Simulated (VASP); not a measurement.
Write the native input for VASP 6.6.1 that does the following.

```
Task                   : single point
Functional             : PBE
Potentials or basis    : VASP PAW PBE potentials, release 64 (W_sv, Al, O_h)
Cutoff                 : 1000 eV
k mesh                 : 1 × 1 × 1
Occupations            : fermi-dirac, width 0.01 eV
Spin                   : no spin polarisation
Dipole correction      : no
Further INCAR settings : LREAL = Auto; ALGO = Normal; EDIFF = 1e-06; NBANDS = 125
```

The structure of Al14WO24 (a cell with a defect) lies in POSCAR:

```
Al14WO24
1.0
    2.4039417622      1.3879164235      4.3742070937
   -4.8078835245      2.7758328471      8.7484141875
    0.0000000000     -5.5516656942      8.7484141875
W Al O
1 14 24
Direct
    0.6446569744      0.3374384034      0.3362500093
    0.1530908814      0.0781423915      0.0705730875
    0.3789283642      0.1696808999      0.1690576231
    0.6408953632      0.3301012937      0.8156638629
    0.8542331994      0.4266486045      0.9188261022
    0.1487929131      0.0743904541      0.5742904698
    0.3407936943      0.1686307444      0.6890552877
    0.6467873679      0.8155903291      0.3272743496
    0.8477824704      0.9225933701      0.4276793236
    0.1285673293      0.5750603149      0.0856114405
    0.3222601570      0.7004637936      0.1649990744
    0.6569949637      0.8220961688      0.8201966460
    0.8551247739      0.9247141358      0.9253488846
    0.1683898892      0.5729629090      0.5751880654
    0.3614952104      0.6712977894      0.6795042012
    0.4393451615      0.0302562018      0.3754711616
    0.9421504537      0.1270659954      0.2795541485
    0.0755751430      0.3671067805      0.2116485112
    0.7602695868      0.2219600287      0.0233076124
    0.2860042317      0.2668373758      0.4669930654
    0.5666398428      0.4647593719      0.1258092113
    0.4475162456      0.0263754649      0.8768717220
    0.9444320211      0.1266215895      0.7752669542
    0.0586384641      0.3754300672      0.7173615717
    0.7447895752      0.2102456008      0.5378567936
    0.2515480464      0.2763111307      0.9706237091
    0.5276523781      0.4801697868      0.6362984575
    0.4203479689      0.5430768036      0.3654393490
    0.9575954933      0.6423669270      0.2579148718
    0.0496097655      0.8873831476      0.2194917911
    0.7431074084      0.7225621495      0.0289315755
    0.2450377228      0.7814219913      0.4716184067
    0.5577002633      0.9738462286      0.1238981791
    0.4378824644      0.5287236195      0.8832306867
    0.9325917216      0.6262188821      0.7813531813
    0.0570484365      0.8744723299      0.7218016224
    0.7564676000      0.7220510056      0.5264055880
    0.2569264966      0.7844679708      0.9631842907
    0.5540531552      0.9706959969      0.6260514019
```

The input as run:

INCAR

```
PREC = Accurate ; ENCUT = 1000
EDIFF = 1E-6 ; ISMEAR = -1
SIGMA = 0.01 ; LREAL = Auto
LASPH = T ; NELM = 120
ALGO = Normal ; ISIF = 2
LWAVE = F ; LCHARG = F
GGA = PE ; NBANDS = 125
GGA_COMPAT = F
```

KPOINTS

```
regular mesh
0
Gamma
  1 1 1
```

Potentials or basis: VASP PAW PBE potentials, release 64 (W_sv, Al, O_h).

Run with:

```bash
$ cat potpaw_PBE.64/W_sv/POTCAR potpaw_PBE.64/Al/POTCAR potpaw_PBE.64/O_h/POTCAR > POTCAR
$ mpirun -np 1 vasp_gam > vasp.out
```

Results of the run:

```json
{"Pressure": "5.6 GPa", "Largest force": "0.827 eV/Å", "Band gap on the k mesh": "2.10 eV"}
```

Caveat: the k points lie up to 1.22 Å⁻¹ apart; spin-orbit coupling is left out, which moves the levels of the heavy elements.

Run time: 5.4 min on 1 thread of AMD EPYC 7R13 Processor (Zen 3), on a shared host, peak memory 1.1 GiB.
